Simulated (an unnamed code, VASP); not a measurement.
## Two plane-wave programs on MgSn4N

File INCAR:

```
SYSTEM = MgSn4N
PREC = Accurate
ENCUT = 600
EDIFF = 1E-6
ISMEAR = 0
SIGMA = 0.1
LREAL = .False.
LASPH = .True.
NELM = 80
ALGO = Fast
ISIF = 3
LWAVE = .False.
LCHARG = .False.
GGA = PE
IBRION = 2
NSW = 90
EDIFFG = -0.04
```

KPOINTS

```
regular mesh
0
Gamma
  4 4 4
  0 0 0
```

POSCAR

```
MgSn4N
1.0
    4.8921162800      0.0000000000      0.0000000000
    0.0000000000      4.8921162800      0.0000000000
    0.0000000000      0.0000000000      6.9812962300
Mg Sn N
1 4 1
Direct
    0.0000000000      0.0000000000      0.0000000000
    0.5000000000      0.0000000000      0.7628759100
    0.0000000000      0.5000000000      0.2371240900
    0.5000000000      0.0000000000      0.2371240900
    0.0000000000      0.5000000000      0.7628759100
    0.5000000000      0.5000000000      0.5000000000
```

Input for the unnamed code:

```yaml
crystal:
  lattice:
    - [4.89211628, 0.0, 0.0]
    - [0.0, 4.89211628, 0.0]
    - [0.0, 0.0, 6.98129623]
  atoms:
    - { symbol: Mg, position: [0.0, 0.0, 0.0] }
    - { symbol: Sn, position: [0.5, 0.0, 0.76287591] }
    - { symbol: Sn, position: [0.0, 0.5, 0.23712409] }
    - { symbol: Sn, position: [0.5, 0.0, 0.23712409] }
    - { symbol: Sn, position: [0.0, 0.5, 0.76287591] }
    - { symbol: "N", position: [0.5, 0.5, 0.5] }
basis:
  ecutwfc: 420
kpoints:
  mp_grid: { grid: [4, 4, 4] }
hamiltonian:
  xc: pbe
scf:
  occupations: { method: gaussian, width: 0.1 }
  lower_state_search: "off"
output:
  forces: true
  stress: true
  eigenvalues: true
relax:
  adjacent_minimum: "off"
  f_tol: 0.04
  max_steps: 70
  cell: { stress_tol: 0.4 }
```

Change from the starting cell: species swapped into the Na4TeSe type (P4/mmm, No. 123).

Alike in both runs: task relaxation of cell and atoms; functional PBE; k mesh 4 × 4 × 4; occupations gaussian, width 0.1 eV; no spin polarisation.

```csv
,VASP,unnamed code
version,VASP 6.6.1,unnamed code
potentials or method,"VASP PAW PBE potentials, release 64 (Mg, Sn_d, N)","scalar-relativistic, plane waves, PAW"
plane-wave cutoff (eV),600,420
valence electrons in the cell,63,71
```

|  | VASP | unnamed code | unnamed code less VASP |
| --- | --- | --- | --- |
| gap on the k mesh at the Fermi level, each at its own relaxed structure (eV) | none | none | - |
| relaxed volume (Å³/atom) | 24.19 | 24.20 | +0.018 |
| relaxed length of the cell vector where the two differ most in proportion (Å) | 6.746 | 6.643 | -0.1026 |

A gap of «none» marks a metal or a gap that the smearing closes. VASP's potentials hold 63 valence electrons a cell and the unnamed code's 71, so a difference there can come from the potentials and not from the codes.

How long it took:

- unnamed code: 107 s of wall time on 1 thread of an Intel Xeon at 2.5 GHz (Skylake/Cascade Lake), started by `dft run input.yaml --threads 1 --pin off --max-ram 2560MiB --backend cpu --events-out ev --progress --plain --runs-dir out`.

Each run was timed once on a shared host, so it is rough. The unnamed code's time covers its whole relaxation, of 6 steps. The unnamed code was a development build.
